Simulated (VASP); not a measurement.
Ca3As2:

```
CELL_PARAMETERS angstrom
5.21824 0.00000 0.00000
-2.60912 4.51913 0.00000
0.00000 0.00000 8.02738
ATOMIC_POSITIONS crystal
Ca 0.50000 0.00000 0.00000
Ca 0.00000 0.50000 0.00000
Ca 0.50000 0.50000 0.00000
As 0.00000 0.00000 0.18079
As 0.00000 0.00000 0.81921
```

The cell was generated, and may not be a known phase.

* Program: VASP 6.6.1
* Task: relaxation of cell and atoms
* Functional: PBE
* Potentials or basis: VASP PAW PBE potentials, release 64 (Ca_sv, As_d)
* Cutoff: 510 eV
* k mesh: 6 × 6 × 2
* Occupations: gaussian, width 0.1 eV
* Spin: no spin polarisation

At the start: pressure 7.6 GPa; volume 37.86 Å³/atom.

**Question.** How do energy, volume and symmetry change on relaxing?

**Answer.** Over 7 steps the energy falls by 584.9 meV/atom and the volume is 49.56 Å³/atom (+30.9 %); space group P6/mmm (No. 191, to 0.1 Å) before and after.

Step by step:
```csv
step,energy change (eV),largest force (eV/Å),pressure (GPa),volume (Å³)
1,0.0000,1.1247,7.62,189.30
2,-2.7417,1.0850,0.50,240.81
3,-2.8644,0.7717,-0.81,257.87
4,-2.8654,0.8119,-0.68,255.91
5,-2.9213,0.1204,-0.12,249.23
6,-2.9221,0.0043,-0.18,249.93
7,-2.9244,0.0046,-0.02,247.80
```

Final structure:
```cif
data_structure
_symmetry_space_group_name_H-M 'P 1'
_symmetry_Int_Tables_number 1
_cell_length_a 6.1583
_cell_length_b 6.1583
_cell_length_c 7.5449
_cell_angle_alpha 90.000
_cell_angle_beta 90.000
_cell_angle_gamma 120.000
_cell_volume 247.80
loop_
_atom_site_label
_atom_site_type_symbol
_atom_site_fract_x
_atom_site_fract_y
_atom_site_fract_z
_atom_site_occupancy
Ca1 Ca 0.50000 0.00000 0.00000 1
Ca2 Ca 0.00000 0.50000 0.00000 1
Ca3 Ca 0.50000 0.50000 0.00000 1
As1 As 0.00000 0.00000 0.16711 1
As2 As 0.00000 0.00000 0.83289 1
```

Caveat: the k points lie up to 0.42 Å⁻¹ apart in the final cell; the volume moved by over 15 % at a fixed basis, so the end points are rough.

Time and hardware: the PBE cell relaxation behind this (5 atoms in its input) took 17 min on one MPI rank of AMD EPYC 7571. The command was `mpirun -np 1 vasp_std > vasp.out`. The host was shared, so the time is rough.
